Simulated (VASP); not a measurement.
## BeCdO2: single point with PBE

Crystal: BeCdO2.

```
CELL_PARAMETERS angstrom
5.06768 0.00000 0.00000
-2.53384 4.38874 0.00000
0.00000 0.00000 5.71248
ATOMIC_POSITIONS crystal
Be 0.43462 0.00000 0.33333
Be 0.56538 0.56538 0.00000
Be 0.00000 0.43462 0.66667
Cd 0.66471 0.66471 0.50000
Cd 0.33529 0.00000 0.83333
Cd 0.00000 0.33529 0.16667
O 0.42037 0.29079 0.21632
O 0.12958 0.70921 0.45035
O 0.87042 0.57963 0.88298
O 0.57963 0.87042 0.11702
O 0.29079 0.42037 0.78368
O 0.70921 0.12958 0.54965
```

- Program: VASP 6.6.1
- Task: single point
- Functional: PBE
- Potentials or basis: VASP PAW PBE potentials, release 64 (Be, Cd, O)
- Cutoff: 600 eV
- k mesh: 3 × 3 × 2
- Occupations: gaussian, width 0.1 eV
- Spin: no spin polarisation
- Dipole correction: no
- Further INCAR settings: ALGO = Normal; EDIFF = 1e-06; NBANDS = 51

```json
{
 "Pressure": "0.8 GPa",
 "Largest force": "0.053 eV/Å",
 "Band gap on the k mesh": "1.47 eV"
}
```

Forces on the atoms (eV/Å):
```
Be  -0.024  0.000  0.000
Be   0.012  0.021  0.000
Be   0.012 -0.021  0.000
Cd   0.001  0.002  0.000
Cd  -0.003  0.000  0.000
Cd   0.001 -0.002  0.000
O    0.039 -0.036 -0.002
O    0.039  0.036  0.002
O   -0.051 -0.016 -0.002
O    0.011 -0.052  0.002
O   -0.051  0.016  0.002
O    0.011  0.052 -0.002
```

Levels at points of the mesh, in eV from the valence-band top:
```csv
k point,band 35,band 36,band 37,band 38,band 39,band 40,band 41,band 42,band 43,band 44
"(0.00, 0.00, 0.00)",-0.60,-0.60,-0.49,0.00,0.00,1.47,5.84,5.84,7.56,7.56
"(0.00, 0.00, 0.50)",-1.13,-1.02,-0.42,-0.17,-0.17,3.80,3.80,4.61,8.61,8.61
```

It took 54 s on 1 thread of Intel(R) Xeon(R) Processor (Emerald Rapids), on a shared host, peak memory 0.27 GiB.

Caveat: the k points lie up to 0.55 Å⁻¹ apart.
